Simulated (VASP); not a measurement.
A run of VASP 6.6.1 is set up as follows.

File INCAR:

```
SYSTEM = In2BiSb
PREC = Accurate
ENCUT = 520
EDIFF = 1E-6
ISMEAR = -1
SIGMA = 0.02
LREAL = .FALSE.
LASPH = .TRUE.
NELM = 150
ALGO = Normal
ISIF = 2
LWAVE = .FALSE.
LCHARG = .FALSE.
MAGMOM = 0 0 0 0 0 0 0 0 0 0 0 0
LORBIT = 11
LSORBIT = .TRUE.
GGA_COMPAT = .FALSE.
LORBMOM = .TRUE.
GGA = PE
NBANDS = 60
```

KPOINTS

```
Automatic mesh
0
G
  6 6 4
  0 0 0
```

File POSCAR:

```
In2BiSb
1.0
    4.7129019310      0.0000000000      0.0000000000
    0.0000000000      4.7129019310      0.0000000000
    0.0000000000      0.0000000000      6.6420055362
Sb In Bi
1 2 1
Direct
    0.0000000000      0.0000000000      0.0000000000
    0.0000000000      0.5000000000      0.7566036945
    0.5000000000      0.0000000000      0.2433963055
    0.5000000000      0.5000000000      0.5000000000
```

Potentials or basis: VASP PAW PBE potentials, release 64 (Sb, In_d, Bi_d).

The run is started by

```sh
$ cat potpaw_PBE.64/Sb/POTCAR potpaw_PBE.64/In_d/POTCAR potpaw_PBE.64/Bi_d/POTCAR > POTCAR
$ mpirun -np 1 vasp_ncl > vasp.out
```

Q: Estimate the pressure.

A: 1.7 GPa.

Q: Estimate the net moment.

A: 0.00 μB per cell.

Q: Predict the largest force.

A: 0.058 eV/Å.

Moments on the atoms (μB; x, y, z):
```
Sb  0.00 0.00 0.00
In  0.00 0.00 0.00
In  0.00 0.00 0.00
Bi  0.00 0.00 0.00
```

The PBE single point with spin-orbit coupling behind this (4 atoms in its input) took 12 min of wall time on one MPI rank of AMD EPYC 9755. The host was shared, so the time is rough.
